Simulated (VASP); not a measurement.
## LiNbO3: single point with PBE

Crystal: LiNbO3.

```xyz
10
Lattice="2.7944 1.6133 4.3686 -2.7944 1.6133 4.3686 0.0000 -3.2266 4.3686" Properties=species:S:1:pos:R:3 pbc="T T T"
Li    0.0000    0.0000    3.2764
Li    0.0000    0.0000    9.8293
Nb    0.0000    0.0000    0.0000
Nb    0.0000    0.0000    6.5528
O    -0.6688   -1.6133    5.4607
O     1.7316    0.2275    5.4607
O    -1.0628    1.3858    5.4607
O     0.6688    1.6133    7.6450
O    -1.7316   -0.2275    7.6450
O     1.0628   -1.3858    7.6450
```

```yaml
Program: VASP 6.6.1
Task: single point
Functional: PBE
Potentials_or_basis: VASP PAW PBE potentials, release 64 (Li_sv, Nb_sv, O)
Cutoff: 750 eV
k_mesh: 6 × 6 × 6
Occupations: methfessel-paxton, width 0.05 eV
Spin: no spin polarisation
Dipole_correction: no
Further_INCAR_settings: ALGO = Normal; EDIFF = 1e-06; NBANDS = 45
```

| Item | Value |
| --- | --- |
| Pressure | -15.9 GPa |
| Largest force | 0.788 eV/Å |
| Band gap on the k mesh | 1.88 eV |

Forces in eV/Å, atoms in the order of the input:
```
Li   0.000  0.000  0.000
Li   0.000  0.000  0.000
Nb   0.000  0.000  0.000
Nb   0.000  0.000  0.000
O    0.788  0.000  0.000
O   -0.394  0.682  0.000
O   -0.394 -0.682  0.000
O   -0.788  0.000  0.000
O    0.394 -0.682  0.000
O    0.394  0.682  0.000
```

Stress tensor (GPa, compression positive):
```
-22.31   0.00   0.00
  0.00 -22.31   0.00
  0.00   0.00  -3.03
```

Levels at points of the mesh, in eV from the valence-band top:
```csv
k point,band 32,band 33,band 34,band 35,band 36,band 37
"(0.00, 0.00, 0.00)",-0.25,-0.25,0.00,1.88,2.14,2.14
"(0.50, 0.00, 0.00)",-0.27,-0.25,-0.25,3.42,3.42,3.51
"(0.50, 0.50, 0.00)",-0.67,-0.45,-0.14,2.01,2.88,3.18
"(0.50, 0.50, 0.50)",-0.55,-0.55,-0.55,3.10,3.10,3.69
```

It took 10 min on 1 thread of Oxide Virtual Turin-like Processor, with other jobs on the host, peak memory 0.44 GiB.

Caveat: the stress differs along the axes, from -22 to -3 GPa. A k mesh can miss the band edges.
